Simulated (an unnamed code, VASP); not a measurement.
# HfB in VASP and in the unnamed code

Contents of INCAR:

```
SYSTEM = HfB
PREC = Accurate
ENCUT = 600
EDIFF = 1E-6
ISMEAR = 0
SIGMA = 0.1
LREAL = .FALSE.
LASPH = .TRUE.
NELM = 100
ALGO = Normal
ISIF = 3
LWAVE = .FALSE.
LCHARG = .FALSE.
GGA = PE
IBRION = 2
NSW = 65
EDIFFG = -0.01
```

Contents of KPOINTS:

```
Automatic mesh
0
G
  12 12 3
  0 0 0
```

The input POSCAR:

```
HfB
1.0
    3.4223056964      0.0000000000      0.0000000000
   -1.7111528482      2.9638036726      0.0000000000
    0.0000000000      0.0000000000     13.9191714197
Hf B
5 5
Direct
    0.0000000000      0.0000000000      0.0000000000
    0.3333333333      0.6666666667      0.2000000000
    0.0000000000      0.0000000000      0.4000000000
    0.6666666667      0.3333333333      0.6000000000
    0.3333333333      0.6666666667      0.8000000000
    0.6666666667      0.3333333333      0.1000000000
    0.6666666667      0.3333333333      0.3000000000
    0.3333333333      0.6666666667      0.5000000000
    0.0000000000      0.0000000000      0.7000000000
    0.6666666667      0.3333333333      0.9000000000
```

Input for the unnamed code:

```yaml
crystal:
  lattice:
    - [3.4223056964, 0.0, 0.0]
    - [-1.7111528482, 2.9638036726, 0.0]
    - [0.0, 0.0, 13.9191714197]
  atoms:
    - { symbol: Hf, position: [0.0, 0.0, 0.0] }
    - { symbol: B, position: [0.6666666667, 0.3333333333, 0.1] }
    - { symbol: Hf, position: [0.3333333333, 0.6666666667, 0.2] }
    - { symbol: B, position: [0.6666666667, 0.3333333333, 0.3] }
    - { symbol: Hf, position: [0.0, 0.0, 0.4] }
    - { symbol: B, position: [0.3333333333, 0.6666666667, 0.5] }
    - { symbol: Hf, position: [0.6666666667, 0.3333333333, 0.6] }
    - { symbol: B, position: [0.0, 0.0, 0.7] }
    - { symbol: Hf, position: [0.3333333333, 0.6666666667, 0.8] }
    - { symbol: B, position: [0.6666666667, 0.3333333333, 0.9] }
basis:
  ecutwfc: 420
kpoints:
  mp_grid: { grid: [12, 12, 3] }
hamiltonian:
  xc: pbe
scf:
  occupations: { method: gaussian, width: 0.1 }
output:
  forces: true
  stress: true
  eigenvalues: true
  populations: true
  write_density: true
  write_potential: true
  elf: true
  volumetric_format: npy
relax:
  adjacent_minimum: "off"
  f_tol: 0.01
  max_steps: 45
  cell: { stress_tol: 0.05 }
```

Alike in both runs: task relaxation of cell and atoms; functional PBE; k mesh 12 × 12 × 3; occupations gaussian, width 0.1 eV; no spin polarisation.

```csv
,VASP,unnamed code
version,VASP 6.6.1,unnamed code
potentials or method,"VASP PAW PBE potentials, release 64 (Hf_pv, B)","scalar-relativistic, plane waves, PAW"
plane-wave cutoff (eV),600,420
valence electrons in the cell,65,145
```

```csv
,VASP,unnamed code,unnamed code less VASP
"gap on the k mesh at the Fermi level, each at its own relaxed structure (eV)",none,none,-
relaxed volume (Å³/atom),14.12,14.11,-0.005
```

A gap of «none» marks a metal or a gap that the smearing closes. VASP's potentials hold 65 valence electrons a cell and the unnamed code's 145, so a difference there can come from the potentials and not from the codes.

Neither program's run includes spin-orbit coupling.

Cost of the runs:

|  | VASP | unnamed code |
| --- | --- | --- |
| wall time | not given | 5.8 min |
| run on | 1 core | 1 thread |
| processor | Intel Xeon Platinum 8375C (Ice Lake) | Arm Neoverse V1 |
| launch command | `mpirun -np 1 vasp_std > vasp.out` | `dft run input.yaml --threads 1 --pin off --max-ram 2560MiB --backend cpu --events-out ev --progress --plain --runs-dir out` |

Each time is that of a single run on a host shared with other jobs, which can slow it. The unnamed code's time covers its whole relaxation, of 6 steps. The unnamed code was a development build.
